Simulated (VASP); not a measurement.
Here is a VASP 6.6.1 calculation.

File INCAR:

```
ALGO = Normal
EDIFF = 1E-7
ENCUT = 520
GGA = PE
ISIF = 2
ISMEAR = 0
LASPH = T
LCHARG = T
LELF = T
LREAL = F
LVHAR = T
LWAVE = F
NBANDS = 36
NELM = 100
PREC = Accurate
SIGMA = 0.1
```

File KPOINTS:

```
k-points
0
Gamma
  8 8 8
```

File POSCAR:

```
CoSi
1.0
    4.4303090966      0.0000000000      0.0000000000
    0.0000000000      4.4303090966      0.0000000000
    0.0000000000      0.0000000000      4.4303090966
Co Si
4 4
Direct
    0.3549680510      0.6450319490      0.8549680510
    0.6450319490      0.1450319490      0.6450319490
    0.1450319490      0.3549680510      0.3549680510
    0.8549680510      0.8549680510      0.1450319490
    0.6568182482      0.3431817518      0.1568182482
    0.3431817518      0.8431817518      0.3431817518
    0.8431817518      0.6568182482      0.6568182482
    0.1568182482      0.1568182482      0.8431817518
```

Potentials or basis: VASP PAW PBE potentials, release 64 (Co, Si).

The run is started by

```bash
$ cat potpaw_PBE.64/Co/POTCAR potpaw_PBE.64/Si/POTCAR > POTCAR
$ mpirun -np 1 vasp_std > vasp.out
```

Estimate the pressure.

0.0 GPa.

Estimate the band gap on the k mesh.

zero (bands 26 and 27 overlap by 0.21 eV).

Caveat: the run has no spin polarisation. Spin polarisation is off, so any magnetic state and its effect on volume and gap are missing.

Run time: the PBE single point behind this (8 atoms in its input) took 4.8 min on one MPI rank of Intel Xeon 8259CL. The host was shared, so the time is rough.
